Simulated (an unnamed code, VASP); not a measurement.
# Ti in VASP and in the unnamed code

The input POSCAR:

```
Ti
1.0
   -1.8943961198      1.8943961198      1.2313574779
    1.8943961198     -1.8943961198      1.2313574779
    1.8943961198      1.8943961198     -1.2313574779
Ti
1
Direct
    0.0000000000      0.0000000000      0.0000000000
```

File INCAR.step1:

```
ALGO = Normal ; EDIFF = 1E-4
ENCUT = 520 ; GGA = PE
ISMEAR = 0 ; LASPH = T
LCHARG = F ; LREAL = F
LWAVE = T ; NBANDS = 12
NELM = 60 ; PREC = Accurate
SIGMA = 0.15
```

Contents of INCAR.step2:

```
ALGO = Normal ; EDIFF = 1E-6
ENCUT = 520 ; ISIF = 2
ISMEAR = 0 ; ISTART = 1
LASPH = T ; LCHARG = T
LELF = T ; LMIXTAU = T
LREAL = F ; LVHAR = T
LWAVE = F ; METAGGA = R2SCAN
NBANDS = 12 ; NELM = 60
PREC = Accurate ; SIGMA = 0.15
```

The input KPOINTS:

```
k-points
0
Gamma
  22 22 22
```

Input for the unnamed code:

```yaml
crystal:
  lattice:
    - [-1.8943961198, 1.8943961198, 1.2313574779]
    - [1.8943961198, -1.8943961198, 1.2313574779]
    - [1.8943961198, 1.8943961198, -1.2313574779]
  atoms:
    - { symbol: Ti, position: [0.0, 0.0, 0.0] }
basis:
  ecutwfc: 500
kpoints:
  mp_grid: { grid: [22, 22, 22] }
hamiltonian:
  xc: r2scan
scf:
  occupations: { method: gaussian, width: 0.15 }
output:
  forces: true
  stress: true
  eigenvalues: true
```

Alike in both runs: task single point; functional r2SCAN; k mesh 22 × 22 × 22; occupations gaussian, width 0.15 eV; no spin polarisation.

|  | VASP | unnamed code |
| --- | --- | --- |
| version | VASP 6.6.1 | unnamed code |
| potentials or method | VASP PAW PBE potentials, release 64 (Ti_sv) | scalar-relativistic, plane waves, PAW |
| plane-wave cutoff (eV) | 520 | 500 |
| valence electrons in the cell | 12 | 12 |

|  | VASP | unnamed code | unnamed code less VASP |
| --- | --- | --- | --- |
| gap on the k mesh at the Fermi level (eV) | none | none | - |
| pressure (GPa) | -1.6 | -2.0 | -0.40 |
| traceless stress, the component that is largest in VASP (GPa) | 15.00 | 14.70 | -0.294 |

VASP's potentials were made for PBE, not for r2SCAN. A gap of «none» marks a metal or a gap that the smearing closes.

Cost of the runs:

|  | VASP | unnamed code |
| --- | --- | --- |
| wall time | not given | 37 s |
| run on | 1 core | 1 thread |
| processor | Intel Xeon Platinum 8259CL (Skylake/Cascade Lake) | Intel Xeon at 2.5 GHz (Skylake/Cascade Lake) |
| launch command | `mpirun -np 1 vasp_std > vasp.out` | `dft run input.yaml --threads 1 --pin off --max-ram 2560MiB --backend cpu --events-out ev --progress --plain --runs-dir out` |

Each run was timed once on a shared host, so it is rough. A time includes anything else that the run computed. The unnamed code was a development build.
